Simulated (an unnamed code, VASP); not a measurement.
WS2: VASP beside the unnamed code

Contents of INCAR:

```
PREC = Accurate
ENCUT = 520
EDIFF = 1E-6
ISMEAR = 0
SIGMA = 0.05
LREAL = F
LASPH = T
NELM = 80
ALGO = Normal
ISIF = 2
LWAVE = F
LCHARG = T
GGA = PE
IVDW = 12
LELF = T
LVHAR = T
NBANDS = 20
```

The input KPOINTS:

```
Automatic mesh
0
Gamma
  12 12 12
```

File POSCAR:

```
WS2
1.0
    1.5785988138      0.9114044501      5.4597666667
   -1.5785988138      0.9114044501      5.4597666667
    0.0000000000     -1.8228089002      5.4597666667
W S
1 2
Direct
    0.9993440419      0.9993440419      0.9993440419
    0.7527816504      0.7527816504      0.7527816504
    0.5791743077      0.5791743077      0.5791743077
```

Input for the unnamed code:

```yaml
crystal:
  lattice:
    - [1.5785988138, 0.9114044501, 5.4597666667]
    - [-1.5785988138, 0.9114044501, 5.4597666667]
    - [0.0, -1.8228089002, 5.4597666667]
  atoms:
    - { symbol: W, position: [0.9993440419, 0.9993440419, 0.9993440419] }
    - { symbol: S, position: [0.7527816504, 0.7527816504, 0.7527816504] }
    - { symbol: S, position: [0.5791743077, 0.5791743077, 0.5791743077] }
basis:
  ecutwfc: 420
kpoints:
  mp_grid: { grid: [12, 12, 12] }
hamiltonian:
  xc: pbe
  pseudopotentials: { kind: paw, paw: { folder: soft_1 } }
  dispersion: d3bj
scf:
  occupations: { method: gaussian, width: 0.05 }
output:
  forces: true
  stress: true
  eigenvalues: true
```

Alike in both runs: task single point; functional PBE; dispersion D3(BJ); k mesh 12 × 12 × 12; occupations gaussian, width 0.05 eV; no spin polarisation.

```csv
,VASP,unnamed code
version,VASP 6.6.1,unnamed code
potentials or method,"VASP PAW PBE potentials, release 64 (W_sv, S)","scalar-relativistic, plane waves, PAW"
plane-wave cutoff (eV),520,420
valence electrons in the cell,26,26
```

The unnamed code gave:

| Quantity | Value |
| --- | --- |
| gap on the k mesh at the Fermi level (eV) | none |
| pressure (GPa) | 22.8 |
| traceless stress, the component that is largest in VASP (GPa) | 14.67 |
| rms of the force components (eV/Å) | 1.585 |

Q: What did VASP give for the same quantities?

A: gap on the k mesh at the Fermi level (eV): none; pressure (GPa): 22.7; traceless stress, the component that is largest in VASP (GPa): 14.67; rms of the force components (eV/Å): 1.581.

Atom by atom the forces differ by 0.004 eV/Å (rms over components). A gap of «none» marks a metal or a gap that the smearing closes.

Neither program's run includes spin-orbit coupling.

How long it took:

- unnamed code: 17 s of wall time on 1 thread of an Arm Neoverse V1, started by `dft run input.yaml --threads 1 --pin off --max-ram 2048MiB --backend cpu --events-out ev --progress --plain --runs-dir out`.

Each run was timed once on a host shared with other jobs, which can slow it. A time includes anything else that the run computed. The unnamed code was a development build. These times show the scale of the cost.
